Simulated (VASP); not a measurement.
Input of a VASP 6.6.1 run:

The input POSCAR:

```
PbF2
1.0
    0.0000000000      2.9492810000      2.9492810000
    2.9492810000      0.0000000000      2.9492810000
    2.9492810000      2.9492810000      0.0000000000
Pb F
1 2
Direct
    0.0000000000      0.0000000000      0.0000000000
    0.2500000000      0.2500000000      0.2500000000
    0.7500000000      0.7500000000      0.7500000000
```

INCAR.step1

```
SYSTEM = PbF2
  PREC = Accurate
  ENCUT = 520
  EDIFF = 1E-5
  ISMEAR = -1
  SIGMA = 0.05
  LREAL = .False.
  LASPH = .True.
  NELM = 60
  ALGO = Normal
  ISIF = 2
  LWAVE = .True.
  LCHARG = .False.
  NBANDS = 21
  GGA = PE
  KPAR = 4
```

The input INCAR.step2:

```
SYSTEM = PbF2
  PREC = Accurate
  ENCUT = 520
  EDIFF = 1E-7
  ISMEAR = -1
  SIGMA = 0.05
  LREAL = .False.
  LASPH = .True.
  NELM = 60
  ALGO = Normal
  ISIF = 2
  LWAVE = .False.
  LCHARG = .False.
  GGA = PE
  LHFCALC = .True.
  HFSCREEN = 0.2079
  PRECFOCK = Normal
  NBANDS = 21
  ISTART = 1
  KPAR = 4
```

File KPOINTS:

```
Automatic mesh
0
Gamma
  7 7 7
  0 0 0
```

Potentials or basis: VASP PAW PBE potentials, release 64 (Pb_d, F).

The run is started by

```sh
$ cat potpaw_PBE.64/Pb_d/POTCAR potpaw_PBE.64/F/POTCAR > POTCAR
$ cp INCAR.step1 INCAR
$ mpirun -np 4 vasp_std > vasp.out
$ cp INCAR.step2 INCAR
$ mpirun -np 4 vasp_std > vasp.out
```

Problem. Predict the band gap on the k mesh.

Solution. 5.75 eV (least direct gap 5.97 eV).

Problem. Predict the pressure.

Solution. 2.0 GPa.

Caveat: the PAW data sets were made with another functional, which shifts forces and pressure a little; spin-orbit coupling is left out, which moves the levels of the heavy elements; an odd mesh through Γ misses points on the zone boundary, where band edges can lie.

Cost: the HSE06 single point behind this (3 atoms in its input) took 92 min on 4 MPI ranks of Intel Xeon Platinum 8259CL (Skylake/Cascade Lake). The host was shared with other jobs, which can slow a run.
